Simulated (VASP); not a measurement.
Set up this calculation in VASP 6.6.1, as the native input.

```yaml
Task: single point
Functional: PBE
Potentials_or_basis: VASP PAW PBE potentials, release 64 (Sn_d, O)
Cutoff: 520 eV
k_mesh: 4 × 4 × 2
Occupations: gaussian, width 0.1 eV
Spin: no spin polarisation
Dipole_correction: no
Further_INCAR_settings: ALGO = Normal; EDIFF = 1e-06; NBANDS = 42
```

The structure of SnO3 lies in POSCAR:

```
SnO3
1.0
   -0.0725734179     -3.4246913621      0.0205271590
   -4.1007993744     -0.1057153082      0.0720734627
    1.0707374938      0.0743718384     -7.9991719897
Sn O
2 6
Direct
    0.7455318799      0.7077579120      0.3578237888
    0.2544440470      0.2922113200      0.6421747157
    0.1590461507      0.4886674152      0.1962078195
    0.3273589664      0.8276094988      0.1937319686
    0.2510611110      0.7612073964      0.5364519724
    0.8409665220      0.5113568546      0.8037922560
    0.6726642262      0.1724165661      0.8062664916
    0.7489270967      0.2387730368      0.4635509874
```

These files were run (other wordings do the same):

INCAR

```
SYSTEM = SnO3
ALGO = Normal ; EDIFF = 1E-6
ENCUT = 520 ; GGA = PE
ISIF = 2 ; ISMEAR = 0
LASPH = .TRUE. ; LCHARG = .FALSE.
LREAL = .FALSE. ; LWAVE = .FALSE.
NBANDS = 42 ; NELM = 80
PREC = Accurate ; SIGMA = 0.1
```

KPOINTS

```
k-points
0
G
  4 4 2
  0 0 0
```

Potentials or basis: VASP PAW PBE potentials, release 64 (Sn_d, O).

Run with:

```console
$ cat potpaw_PBE.64/Sn_d/POTCAR potpaw_PBE.64/O/POTCAR > POTCAR
$ mpirun -np 1 vasp_std > vasp.out
```

Results of the run:

```
Pressure               : 0.6 GPa
Largest force          : 0.176 eV/Å
Band gap on the k mesh : 0.69 eV
```

Caveat: the k points lie up to 0.46 Å⁻¹ apart; spin-orbit coupling is left out, which moves the levels of the heavy elements.

Wall time 45 s on 1 thread of Intel(R) Xeon(R) 6975P-C (Granite Rapids), with other jobs on the host, peak memory 0.25 GiB.
